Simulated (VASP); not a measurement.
# PtSeS in VASP: notebook

Runs on PtSeS. Level: PBE+D3(BJ). Tasks: single point.

Everything below comes from runs of VASP 6.6.1. Logs are shortened: lines on timing, memory, paths and dates and some standing lists are left out, and cuts for length are marked.

## 1. The cell of the first run

The cell holds a slab with vacuum, 3 atoms: a = 3.477 Å, b = 3.477 Å, c = 32.000 Å, α = 90.00°, β = 90.00°, γ = 120.00°.

## 2. Single point, PBE+D3(BJ)

Contents of INCAR:

```
SYSTEM = PtSeS
PREC = Accurate
ENCUT = 400
EDIFF = 1E-6
ISMEAR = 0
SIGMA = 0.1
LREAL = .FALSE.
LASPH = .TRUE.
NELM = 120
ALGO = Normal
ISIF = 2
LWAVE = .FALSE.
LCHARG = .TRUE.
LDIPOL = .TRUE.
IDIPOL = 3
DIPOL = 0.5 0.5 0.500
GGA = PE
IVDW = 12
LELF = .TRUE.
LVHAR = .TRUE.
LVACPOTAV = .TRUE.
NBANDS = 18
GGA_COMPAT = .FALSE.
NELMDL = -8
```

Contents of KPOINTS:

```
regular mesh
0
G
  15 15 1
  0 0 0
```

Contents of POSCAR:

```
PtSeS
1.0
    3.4773364098      0.0000000000      0.0000000000
   -1.7386682049      3.0114616684      0.0000000000
    0.0000000000      0.0000000000     32.0000000000
Pt S Se
1 1 1
Direct
    0.0000000000      0.0000000000      0.5031866964
    0.3333333333      0.6666666667      0.5446117515
    0.3333333333      0.6666666667      0.4522015521
```

Potentials or basis: VASP PAW PBE potentials, release 64 (Pt, S, Se).

Run with:

```sh
$ cat potpaw_PBE.64/Pt/POTCAR potpaw_PBE.64/S/POTCAR potpaw_PBE.64/Se/POTCAR > POTCAR
$ mpirun -np 1 vasp_std > vasp.out
```

OUTCAR:

```text
SYSTEM = PtSeS
   PREC = Accurate
   ENCUT = 400
   EDIFF = 1E-6
   ISMEAR = 0
   LREAL = .FALSE.
   LASPH = .TRUE.
   NELM = 120
   ISIF = 2
   GGA = PE
   IVDW = 12
   NELMDL = -8
 IVDW          = 12

 ion  position               nearest neighbor table
   1  0.000  0.000  0.503-   2 2.41   2 2.41   2 2.41   3 2.59   3 2.59   3 2.59
   2  0.333  0.667  0.545-   1 2.41   1 2.41   1 2.41
   3  0.333  0.667  0.452-   1 2.59   1 2.59   1 2.59

  LATTYP: Found a hexagonal cell.
 ALAT       =     3.4773364098
 C/A-ratio  =     9.2024458461

  Lattice vectors:

 A1 = (   3.4773364098,   0.0000000000,   0.0000000000)
 A2 = (  -1.7386682049,   3.0114616684,   0.0000000000)
 A3 = (   0.0000000000,   0.0000000000,  32.0000000000)

Analysis of symmetry for initial positions (statically):
=====================================================================
 Subroutine PRICEL returns:
 Original cell was already a primitive cell.

 Routine SETGRP: Setting up the symmetry group for a
 hexagonal supercell.

 Subroutine GETGRP returns: Found  6 space group operations
 (whereof  6 operations were pure point group operations)
 out of a pool of 24 trial point group operations.

The static configuration has the point symmetry C_3v.

Analysis of symmetry for dynamics (positions and initial velocities):
=====================================================================
 Subroutine PRICEL returns:
 Original cell was already a primitive cell.

 Routine SETGRP: Setting up the symmetry group for a
 hexagonal supercell.

 Subroutine GETGRP returns: Found  6 space group operations
 (whereof  6 operations were pure point group operations)
 out of a pool of 24 trial point group operations.

The dynamic configuration has the point symmetry C_3v.

 Subroutine INISYM returns: Found  6 space group operations
 (whereof  6 operations are pure point group operations),
 and found     1 'primitive' translations

----------------------------------------------------------------------------------------

                                     Primitive cell

  volume of cell :     335.0997

  direct lattice vectors                    reciprocal lattice vectors
     3.477336410  0.000000000  0.000000000     0.287576433  0.166032331  0.000000000
    -1.738668205  3.011461668  0.000000000     0.000000000  0.332064662  0.000000000
     0.000000000  0.000000000 32.000000000     0.000000000  0.000000000  0.031250000

  length of vectors
     3.477336410  3.477336410 32.000000000     0.332064662  0.332064662  0.031250000

  position of ions in fractional coordinates (direct lattice)
     0.000000000  0.000000000  0.503186696
     0.333333333  0.666666667  0.544611751
     0.333333333  0.666666667  0.452201552

  ion indices of the primitive-cell ions
   primitive index   ion index
                 1           1
                 2           2
                 3           3

----------------------------------------------------------------------------------------

 KPOINTS: regular mesh

Automatic generation of k-mesh.
 Grid dimensions read from file:
 generate k-points for:   15   15    1

 Generating k-lattice:

  Cartesian coordinates                     Fractional coordinates (reciprocal lattice)
     0.019171762  0.011068822  0.000000000     0.066666667  0.000000000  0.000000000
     0.000000000  0.022137644  0.000000000     0.000000000  0.066666667  0.000000000
     0.000000000  0.000000000  0.031250000     0.000000000  0.000000000  1.000000000

  Length of vectors
     0.022137644  0.022137644  0.031250000

  Shift w.r.t. Gamma in fractional coordinates (k-lattice)
     0.000000000  0.000000000  0.000000000

 Subroutine IBZKPT returns following result:
 ===========================================

 Found     27 irreducible k-points:

 Following reciprocal coordinates:
            Coordinates               Weight
  0.000000  0.000000  0.000000      1.000000
  0.066667 -0.000000  0.000000      6.000000
  0.133333  0.000000  0.000000      6.000000
  0.200000  0.000000  0.000000      6.000000
  0.266667  0.000000  0.000000      6.000000
  0.333333  0.000000  0.000000      6.000000
[... 16 lines left out ...]
  0.333333  0.200000  0.000000     12.000000
  0.400000  0.200000  0.000000      6.000000
 [... further k-points ...]
   k-points           NKPTS =     27   k-points in BZ     NKDIM =     27   number of bands    NBANDS=     18
   number of dos      NEDOS =    301   number of ions     NIONS =      3
   total plane-waves  NPLWV = 120960
   dimension x,y,z NGX =    24 NGY =   24 NGZ =  210
   dimension x,y,z NGXF=    48 NGYF=   48 NGZF=  420
   ions per type =               1   1   1
   NGX,Y,Z   is equivalent  to a cutoff of  11.47, 11.47, 10.91 a.u.
   NGXF,Y,Z  is equivalent  to a cutoff of  22.95, 22.95, 21.82 a.u.
 SYSTEM =  PtSeS
   PREC   = accura    normal or accurate (medium, high low for compatibility)
   ISTART =      0    job   : 0-new  1-cont  2-samecut
   ICHARG =      2    charge: 1-file 2-atom 10-const
   ISPIN  =      1    spin polarized calculation?
   LNONCOLLINEAR =      F non collinear calculations
   LSORBIT =      F    spin-orbit coupling
   LASPH  =      T    aspherical Exc in radial PAW
   ENCUT  =  400.0 eV  29.40 Ry    5.42 a.u.   5.67  5.67 52.18*2*pi/ulx,y,z
   NELM   =    120;   NELMIN=  2; NELMDL= -8     # of ELM steps
   EDIFF  = 0.1E-05   stopping-criterion for ELM
   LREAL  =      F    real-space projection
   EDIFFG = 0.1E-04   stopping-criterion for IOM
   NSW    =      0    number of steps for IOM
   IBRION =     -1    ionic relax: 0-MD 1-quasi-New 2-CG
   NFREE  =      0    steps in history (QN), initial steepest desc. (CG)
   ISIF   =      2    stress and relaxation
   ISYM   =      2    0-nonsym 1-usesym 2-fastsym
   POTIM  = 0.5000    time-step for ionic-motion
   TEBEG  =    0.0;   TEEND  =   0.0 temperature during run
   PSTRESS=    0.0 pullay stress
   NELECT =      22.0000    total number of electrons
   NUPDOWN=      -1.0000    fix difference up-down
   EMIN   =  10.00;   EMAX   =-10.00  energy-range for DOS
   EFERMI =   0.00;   METHOD = LEGACY
   ISMEAR =     0;   SIGMA  =   0.10  broadening in eV -4-tet -1-fermi 0-gaus
   EFERMI_NEDOS =   21; number of points for ismear=-14 and -15
   IALGO  =     38    algorithm
   IMIX   =      4    mixing-type and parameters
     AMIX     =   0.40;   BMIX     =  1.00
     AMIX_MAG =   1.60;   BMIX_MAG =  1.00
  volume/ion in A,a.u.               =     111.70       753.79
  Fermi-wavevector in a.u.,A,eV,Ry     =   0.660426  1.248025  5.934357  0.436163
  Thomas-Fermi vector in A             =   1.732870
   LORBIT       =      0    0 simple, 1 ext, 2 COOP (PROOUT), +10 PAW based schemes
   GGA     = PE    functional components
   LHFCALC =     F    Hartree Fock is set to
   AEXX    =    0.0000 exact exchange contribution
   IVDW    =    12    specifies the selected vdW correction
   LEPSILON=     F    determine dielectric tensor
   LRPA    =     F    only Hartree local field effects (RPA)
 non-spin polarized calculation
 Gauss-broadening in eV      SIGMA  =   0.10
  energy-cutoff  :      400.00
  volume of cell :      335.10
 maximum number of plane-waves:      6131
 NGX is ok and might be reduce to    24
   NGX = 11   NGY = 11   NGZ =105

 dipolmoment           0.000000      0.000000     -0.029809 electrons x Angstroem

 number of electron      22.0000001 magnetization

 dipolmoment           0.000000      0.000000      0.018814 electrons x Angstroem

 Free energy of the ion-electron system (eV)
  ---------------------------------------------------
  ext. energy  EPLUGINS =         0.00000000
  ---------------------------------------------------
  free energy    TOTEN  =       -13.28901007 eV

  energy without entropy =      -13.27414511  energy(sigma->0) =      -13.28157759

 E-fermi :  -2.8578     XC(G=0):  -2.2817

 val. band max:       -2.8922979372   @ k =   0.1333   0.0667   0.0000
 cond. band min:      -2.8439618456   @ k =   0.0667   0.0667   0.0000
 fundamental gap:      0.0483360916
 Fermi energy:        -2.8578422030

 k-point     1 :       0.0000    0.0000    0.0000
  band No.  band energies     occupation
      1     -18.1027      2.00000
      2     -16.4873      2.00000
      3      -9.5864      2.00000
      4      -8.2791      2.00000
      5      -8.2791      2.00000
      6      -7.2516      2.00000
[... 10 lines left out ...]
     17       2.0087      0.00000
     18       2.3654      0.00000

 k-point     2 :       0.0667   -0.0000    0.0000
  band No.  band energies     occupation
      1     -18.0549      2.00000
      2     -16.4652      2.00000
      3      -9.5333      2.00000
      4      -8.3479      2.00000
      5      -8.2475      2.00000
      6      -7.3092      2.00000
[... 10 lines left out ...]
     17       2.0831      0.00000
     18       2.4420      0.00000

 k-point     3 :       0.1333    0.0000    0.0000
  band No.  band energies     occupation
      1     -17.9163      2.00000
      2     -16.4017      2.00000
      3      -9.3873      2.00000
      4      -8.5255      2.00000
      5      -8.1710      2.00000
      6      -7.4570      2.00000
[... 10 lines left out ...]
     17       2.3048      0.00000
     18       2.6649      0.00000

 k-point     4 :       0.2000    0.0000    0.0000
  band No.  band energies     occupation
      1     -17.7014      2.00000
      2     -16.3045      2.00000
      3      -9.2252      2.00000
      4      -8.7094      2.00000
      5      -8.1139      2.00000
      6      -7.6507      2.00000
[... 375 lines left out ...]
      4      -8.9710      2.00000
      5      -8.2964      2.00000
      6      -7.5089      2.00000
[... 10 lines left out ...]
     17       4.0427      0.00000
     18       4.6785      0.00000

 k-point    23 :       0.3333    0.2000    0.0000
  band No.  band energies     occupation
      1     -16.7244      2.00000
      2     -15.8608      2.00000
      3      -9.5087      2.00000
      4      -9.1619      2.00000
      5      -8.2489      2.00000
      6      -7.4735      2.00000
[... 10 lines left out ...]
     17       4.5871      0.00000
     18       5.2256      0.00000

 k-point    24 :       0.4000    0.2000    0.0000
  band No.  band energies     occupation
      1     -16.6680      2.00000
      2     -15.8338      2.00000
      3      -9.5180      2.00000
      4      -9.2304      2.00000
      5      -8.2685      2.00000
      6      -7.4326      2.00000
[... 10 lines left out ...]
     17       4.8186      0.00000
     18       5.2757      0.00000

 [... further k-points ...]

------------------------ aborting loop because EDIFF is reached ----------------------------------------

 vacuum level on the upper side and lower side of the slab       (xc-potential included)        -0.031        -0.250

 Edisp (eV)   -0.90070

 E8    (eV) :    -0.3996

  FORCE on cell =-STRESS in cart. coord.  units (eV):
  Direction    XX          YY          ZZ          XY          YZ          ZX
  --------------------------------------------------------------------------------------
  -------------------------------------------------------------------------------------
  Total      -0.07636    -0.07636    -0.07661     0.00000     0.00000     0.00000
  in kB      -0.36507    -0.36507    -0.36628     0.00000     0.00000     0.00000
  external pressure =       -0.37 kB  Pullay stress =        0.00 kB

 VOLUME and BASIS-vectors are now :
 -----------------------------------------------------------------------------
  energy-cutoff  :      400.00
  volume of cell :      335.10
      direct lattice vectors                 reciprocal lattice vectors
     3.477336410  0.000000000  0.000000000     0.287576433  0.166032331  0.000000000
    -1.738668205  3.011461668  0.000000000     0.000000000  0.332064662  0.000000000
     0.000000000  0.000000000 32.000000000     0.000000000  0.000000000  0.031250000

 POSITION                                       TOTAL-FORCE (eV/Angst)
 -----------------------------------------------------------------------------------
      0.00000      0.00000     16.10197         0.000000      0.000000      0.031927
     -0.00000      2.00764     17.42758         0.000000      0.000000     -0.033807
     -0.00000      2.00764     14.47045         0.000000     -0.000000      0.001880
 -----------------------------------------------------------------------------------
    total drift:                                0.000000     -0.000000      0.000373

  FREE ENERGIE OF THE ION-ELECTRON SYSTEM (eV)
  ---------------------------------------------------
  free  energy   TOTEN  =       -14.1897055031 eV

  energy  without entropy=      -14.1748405442  energy(sigma->0) =      -14.18227302

 vacuum level on the upper side and lower side of the slab         2.171         1.846
```

It took 3.4 min on 1 thread of Intel Xeon 8481C, shared host; peak memory 0.42 GiB.

What came out:

```yaml
Free_energy: -14.1897 eV
Largest_force: 0.034 eV/Å
Band_gap_on_the_k_mesh: zero (bands 11 and 12 overlap by 0.66 eV)
Dispersion_energy_per_atom: -0.300 eV
Work_function_of_the_upper_face: 5.03 eV
Work_function_of_the_lower_face: 4.70 eV
```

Forces on the atoms (eV/Å):
```
Pt   0.000  0.000  0.032
S    0.000  0.000 -0.034
Se   0.000  0.000  0.002
```

Caveat: spin-orbit coupling is left out, which moves the levels of the heavy elements.

## 3. Single point, PBE+D3(BJ)

This run uses another cell than the first one.

Contents of INCAR:

```
  ALGO = Normal
  DIPOL = 0.5 0.5 0.300
  EDIFF = 1E-6
  ENCUT = 400
  GGA = PE
  GGA_COMPAT = False
  IDIPOL = 3
  ISIF = 2
  ISMEAR = 0
  IVDW = 12
  LASPH = True
  LCHARG = False
  LDIPOL = True
  LREAL = False
  LWAVE = False
  NBANDS = 18
  NELM = 120
  NELMDL = -8
  PREC = Accurate
  SIGMA = 0.1
```

Contents of KPOINTS:

```
k-points
0
Gamma
  9 9 1
```

Contents of POSCAR:

```
PtSeS
1.0
    3.4773387381      0.0000000000      0.0000000000
   -1.7386693691      3.0114636848      0.0000000000
    0.0000000000      0.0000000000     18.4571276873
Pt S Se
1 1 1
Direct
    0.0000000000      0.0000000000      0.3051136039
    0.3333333333      0.6666666667      0.3769344724
    0.3333333333      0.6666666667      0.2167184444
```

Potentials or basis: VASP PAW PBE potentials, release 64 (Pt, S, Se).

Run with:

```sh
$ cat potpaw_PBE.64/Pt/POTCAR potpaw_PBE.64/S/POTCAR potpaw_PBE.64/Se/POTCAR > POTCAR
$ mpirun -np 1 vasp_std > vasp.out
```

It took 52 s on 1 thread of Intel Xeon 8481C, shared host; peak memory 0.26 GiB.

Results (log left out):

| Quantity | Value |
| --- | --- |
| Free energy | -14.1798 eV |
| Largest force | 0.036 eV/Å |
| Band gap on the k mesh | zero (bands 11 and 12 overlap by 0.55 eV) |
| Dispersion energy per atom | -0.301 eV |

Forces in eV/Å, atoms in the order of the input:
```
Pt   0.000  0.000  0.029
S    0.000  0.000 -0.036
Se   0.000  0.000  0.008
```

Levels at points of the mesh, in eV from the Fermi level:
```csv
k point,band 9,band 10,band 11,band 12,band 13,band 14
"(0.00, 0.00, 0.00)",-1.67,0.52,0.52,0.84,0.84,3.02
```

Caveat: spin-orbit coupling is left out, which moves the levels of the heavy elements.

The gap in the log of VASP goes by the Fermi energy; the results here count the filled bands.